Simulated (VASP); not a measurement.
Here is a VASP 6.6.1 calculation.

Contents of INCAR:

```
SYSTEM = Cd3SeS2
PREC = Accurate
ENCUT = 500
EDIFF = 1E-6
ISMEAR = 0
SIGMA = 0.15
LREAL = .False.
LASPH = .True.
NELM = 120
ALGO = Normal
ISIF = 2
LWAVE = .False.
LCHARG = .False.
GGA = PE
NBANDS = 36
GGA_COMPAT = .False.
```

KPOINTS

```
Automatic mesh
0
Gamma
  3 3 2
  0 0 0
```

The input POSCAR:

```
Cd3SeS2
1.0
    5.0131089839     -0.0000000032      0.0000000000
   -2.5065544892      4.3414797336      0.0000000000
    0.0000000000      0.0000000000     10.0376668980
Cd Se S
3 1 2
Direct
    0.0000000000      0.0000000000      0.2460433110
    0.0000000000      0.0000000000      0.7539566890
    0.6666666667      0.3333333333      0.5000000000
    0.0000000000      0.0000000000      0.0000000000
    0.0000000000      0.0000000000      0.5000000000
    0.3333333333      0.6666666667      0.5000000000
```

Potentials or basis: VASP PAW PBE potentials, release 64 (Cd, Se, S).

Command:

```bash
$ cat potpaw_PBE.64/Cd/POTCAR potpaw_PBE.64/Se/POTCAR potpaw_PBE.64/S/POTCAR > POTCAR
$ mpirun -np 1 vasp_std > vasp.out
```

Question: Predict the band gap on the k mesh.

Answer: Zero (bands 27 and 28 overlap by 0.66 eV).

Question: Predict the pressure.

Answer: -0.1 GPa.

Stress tensor (GPa, compression positive):
```
-0.01  0.00  0.00
 0.00 -0.01  0.00
 0.00  0.00 -0.14
```

Caveat: the k points lie up to 0.48 Å⁻¹ apart, too coarse for converged energies and pressures of a metal; semilocal functionals underestimate gaps, and a narrow one can read as zero.

The PBE single point behind this (6 atoms in its input) took 59 s on one MPI rank of Intel Xeon 8481C. The host was shared, so the time is rough.
